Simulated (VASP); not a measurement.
Write the native input for VASP 6.6.1 that does the following.

```yaml
Task: single point
Functional: LDA
Potentials_or_basis: VASP PAW LDA potentials, release 64 (Ti_sv, Sn_d)
Cutoff: 520 eV
k_mesh: 4 × 4 × 4
Occupations: fermi-dirac, width 0.05 eV
Spin: no spin polarisation
Dipole_correction: no
Further_INCAR_settings: ALGO = Normal; EDIFF = 1e-06; NBANDS = 33
```

The structure of Ti3Sn lies in POSCAR:

```
Ti3Sn
1.0
    4.1569290000      0.0000000000      0.0000000000
    0.0000000000      4.1569290000      0.0000000000
    0.0000000000      0.0000000000      4.1569290000
Ti Sn
3 1
Direct
    0.4958438576      0.5005440239      0.0124617701
    0.4968994423     -0.0098331326      0.5147713492
    0.0025555202      0.5030108300      0.5134484693
   -0.0039491159     -0.0045080525      0.0161037094
```

One way to write it, as run:

INCAR

```
SYSTEM = Ti3Sn
PREC = Accurate
ENCUT = 520
EDIFF = 1E-6
ISMEAR = -1
SIGMA = 0.05
LREAL = .False.
LASPH = .True.
NELM = 80
ALGO = Normal
ISIF = 2
LWAVE = .False.
LCHARG = .False.
GGA = CA
NBANDS = 33
```

KPOINTS

```
Automatic mesh
0
Gamma
  4 4 4
  0 0 0
```

Potentials or basis: VASP PAW LDA potentials, release 64 (Ti_sv, Sn_d).

Command:

```bash
$ cat potpaw_LDA.64/Ti_sv/POTCAR potpaw_LDA.64/Sn_d/POTCAR > POTCAR
$ mpirun -np 1 vasp_std > vasp.out
```

Results of the run:

The pressure is -7.5 GPa. The largest force is 0.221 eV/Å. The band gap on the k mesh is zero (bands 25 and 26 overlap by 0.81 eV).

Caveat: the k points lie up to 0.38 Å⁻¹ apart, too coarse for converged energies and pressures of a metal; spin-orbit coupling is left out, which moves the levels of the heavy elements.

It took 110 s on 1 thread of Intel Xeon 8259CL (shared host), peak memory 0.2 GiB.
